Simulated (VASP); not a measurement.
BAs:

```
B As
1.0
     0.00000    2.39187    2.39187
     2.39187    0.00000    2.39187
     2.39187    2.39187    0.00000
B As
1 1
Direct
  0.00000 0.00000 0.00000
  0.25000 0.25000 0.25000
```

Program: VASP 6.6.1. Alike in all runs: task single point; potentials or basis VASP PAW PBE potentials, release 64 (B, As); no spin polarisation; cell as given.

Question: Order these runs on this cell by their band gap on the k mesh, lowest first.
A. level PBE; k mesh 6 × 6 × 6; cutoff (eV) 500; smearing methfessel-paxton 0.001 eV
B. level PBE-based global hybrid with 100 % exact exchange; k mesh 4 × 4 × 4; cutoff (eV) 420; smearing gaussian 0.01 eV; grid for exact exchange (PRECFOCK) Normal; share of exact exchange 1
C. level PBE-based screened hybrid with 50 % exact exchange; k mesh 4 × 4 × 4; cutoff (eV) 420; smearing gaussian 0.01 eV; grid for exact exchange (PRECFOCK) Normal; share of exact exchange 0.5; screening parameter 0.2078 1/Å

Answer: A (1.28 eV), C (2.88 eV), B (7.65 eV).

Caveats: some runs use coarse meshes.

A k mesh can miss the band edges.

Time and hardware: 3 timed runs behind this (inputs of 2 atoms) took 9.1 to 45 s of wall time each, on one MPI rank of Intel Xeon 8481C. Of these: PBE single point, 9.1 s. Launch command: `mpirun -np 1 vasp_std > vasp.out`. The hosts were shared with other jobs.
